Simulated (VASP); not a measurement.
## Hf6SiO16 (a cell with a defect): single point with PBE

The system is Hf6SiO16 (a cell with a defect).

```
Hf Si O
1.0
    -3.60477    3.60477    5.26471
     3.60477   -3.60477    5.26471
     3.60477    3.60477   -5.26471
Hf Si O
6 1 16
Direct
  0.95081 0.01176 0.46740
  0.45539 0.99254 0.95799
  0.94095 0.01132 0.99718
  0.95890 0.55253 0.48598
  0.45617 0.01882 0.44201
  0.46617 0.45695 0.89621
  0.37628 0.46105 0.30523
  0.18325 0.29621 0.81322
  0.12486 0.93754 0.30433
  0.54953 0.35223 0.24151
  0.65805 0.82718 0.89457
  0.53027 0.14624 0.81428
  0.41855 0.69049 0.33704
  0.91281 0.21941 0.31897
  0.89586 0.68093 0.73543
  0.13518 0.38876 0.23694
  0.15071 0.85060 0.61657
  0.50960 0.35851 0.61521
  0.62558 0.99119 0.28699
  0.26334 0.03102 0.10571
  0.28654 0.63087 0.78832
  0.82462 0.03882 0.70080
  0.76961 0.64067 0.22690
```

- Program: VASP 6.6.1
- Task: single point
- Functional: PBE
- Potentials or basis: VASP PAW PBE potentials, release 64 (Hf_pv, Si, O)
- Cutoff: 520 eV
- k mesh: 1 × 1 × 1
- Occupations: fermi-dirac, width 0.01 eV
- Spin: no spin polarisation

```yaml
Largest_force: 0.245 eV/Å
```

Forces in eV/Å, atoms in the order of the input:
```
Hf  -0.033  0.023 -0.025
Hf   0.030  0.033 -0.073
Hf  -0.076  0.056 -0.053
Hf   0.046  0.055  0.069
Hf  -0.012 -0.021  0.005
Hf  -0.026 -0.048 -0.012
Si   0.007  0.056 -0.016
O   -0.115 -0.019  0.048
O    0.087 -0.007  0.055
O   -0.175  0.048  0.033
O    0.115 -0.016  0.090
O    0.000 -0.067 -0.010
O    0.139 -0.086  0.183
O   -0.023  0.000  0.033
O    0.022 -0.030  0.134
O    0.007 -0.071 -0.175
O    0.055 -0.001 -0.040
O   -0.032  0.046 -0.140
O    0.017  0.001  0.009
O   -0.006  0.009 -0.019
O   -0.039  0.001 -0.022
O    0.002  0.026 -0.031
O    0.012  0.013 -0.041
```

Levels at points of the mesh, in eV from the Fermi level:
| k point | band 80 | band 81 | band 82 | band 83 | band 84 | band 85 |
| --- | --- | --- | --- | --- | --- | --- |
| (0.00, 0.00, 0.00) | -0.52 | -0.36 | -0.30 | 3.44 | 4.33 | 4.56 |

It took 59 s on 1 thread of Intel Xeon 8481C, on a shared host, peak memory 0.41 GiB.

Caveat: the k points lie up to 1.06 Å⁻¹ apart, too coarse for converged energies, forces and pressures; the cell carries a net charge on a neutralising background, which shifts energy and pressure; the cell is charged against a uniform background, so pressure and absolute levels hang on convention; spin-orbit coupling is left out, which moves the levels of the heavy elements.
